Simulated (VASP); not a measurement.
# Ho: electric field gradients with PBE

Crystal: Ho.

```
Ho
1.0
    -2.00981    2.00981    2.00981
     2.00981   -2.00981    2.00981
     2.00981    2.00981   -2.00981
Ho
1
Direct
  0.00000 0.00000 0.00000
```

This cell differs from its parent crystal: volume scaled by 0.9405.

```
Program                : VASP 6.6.1
Task                   : electric field gradients
Functional             : PBE
Potentials or basis    : VASP PAW PBE potentials, release 64 (Ho)
Cutoff                 : 520 eV
k mesh                 : 12 × 12 × 12
Occupations            : fermi-dirac, width 0.08 eV
Spin                   : collinear spin, ferromagnetic start
Starting moments       : [4.0] μB
Dipole correction      : no
Further INCAR settings : ALGO = Normal; EDIFF = 1e-08; NBANDS = 20
```

```json
{
 "Pressure": "1.6 GPa",
 "Net moment": "3.67 μB per cell",
 "Site moments": "Ho +3.52 μB",
 "Valence electrons inside the program's atomic spheres": "Ho 18.54"
}
```

Levels at points of the mesh, in eV from the Fermi level:
Spin up:
```csv
k point,band 9,band 10,band 11,band 12,band 13,band 14,band 15,band 16
"(0.00, 0.00, 0.00)",-3.24,-2.60,-2.60,-2.60,2.08,2.08,2.08,4.15
"(0.50, 0.00, 0.00)",-2.55,-2.49,-2.49,-2.21,0.38,0.85,4.04,4.92
"(0.50, 0.50, 0.50)",-2.44,-2.44,-2.44,-1.49,-1.49,5.80,5.80,5.80
```
Spin down:
| k point | band 5 | band 6 | band 7 | band 8 | band 9 | band 10 | band 11 | band 12 |
| --- | --- | --- | --- | --- | --- | --- | --- | --- |
| (0.00, 0.00, 0.00) | -5.09 | -0.93 | -0.93 | -0.93 | 0.22 | 0.22 | 0.22 | 0.77 |
| (0.50, 0.00, 0.00) | -1.93 | -0.87 | -0.81 | -0.77 | 0.09 | 0.14 | 0.18 | 0.62 |
| (0.50, 0.50, 0.50) | -1.21 | -1.21 | -0.72 | -0.72 | -0.72 | 0.07 | 0.07 | 0.07 |

Run time: 8 min on 1 thread of AMD EPYC 7R13, on a shared host, peak memory 0.21 GiB.

Caveat: the magnetic or orbital state may not be the lowest; without QUAD_EFG the Cq values of the log hold for a quadrupole moment of 1 mb, not for the nuclei; spin-orbit coupling is left out, which moves the levels of the heavy elements. The state reached can hang on the start; a lower one may exist.
